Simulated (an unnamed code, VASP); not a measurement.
Al5InAs6 in VASP and in the unnamed code

```
Al In As
1.0
     4.09147    0.00000    0.00000
    -2.04574    3.54332    0.00000
     0.00000    0.00000   20.21850
Al In As
5 1 6
Direct
  0.66667 0.33333 0.16682
  0.66667 0.33333 0.49337
  0.66667 0.33333 0.83988
  0.33333 0.66667 0.00340
  0.33333 0.66667 0.33026
  0.33333 0.66667 0.66824
  0.66667 0.33333 0.28999
  0.66667 0.33333 0.61569
  0.66667 0.33333 0.96315
  0.33333 0.66667 0.12658
  0.33333 0.66667 0.45344
  0.33333 0.66667 0.80019
```

Alike in both runs: task single point; functional PBEsol; k mesh 12 × 12 × 2; occupations gaussian, width 0.02 eV; no spin polarisation.

|  | VASP | unnamed code |
| --- | --- | --- |
| version | VASP 6.6.1 | unnamed code |
| potentials or method | VASP PAW PBE potentials, release 64 (Al, In_d, As) | scalar-relativistic, plane waves, PAW |
| plane-wave cutoff (eV) | 520 | 420 |
| valence electrons in the cell | 58 | 118 |

The unnamed code gave:

* gap on the k mesh at the Fermi level (eV): 0.85
* least direct gap on the mesh (eV): 0.85
* pressure (GPa): -2.1
* rms of the force components (eV/Å): 0.024

**Question.** Which values does VASP return?

**Answer.** gap on the k mesh at the Fermi level (eV): 0.86; least direct gap on the mesh (eV): 0.86; pressure (GPa): -1.9; rms of the force components (eV/Å): 0.026.

VASP's potentials were made for PBE, not for PBEsol. Atom by atom the forces differ by 0.002 eV/Å (rms over components). The functional is the same, so the differences come from potentials, cutoffs and numerics. VASP's potentials hold 58 valence electrons a cell and the unnamed code's 118, so a difference there can come from the potentials and not from the codes.

How long it took:

- unnamed code: 62 s of wall time on 4 threads of an Intel Xeon 6975P-C (Granite Rapids), started by `dft run input.yaml --threads 4 --pin off --max-ram 8192MiB --backend cpu --events-out ev --progress --plain --runs-dir out`.

Each run was timed once on a host shared with other jobs, which can slow it. A time includes anything else that the run computed. The unnamed code was a development build.
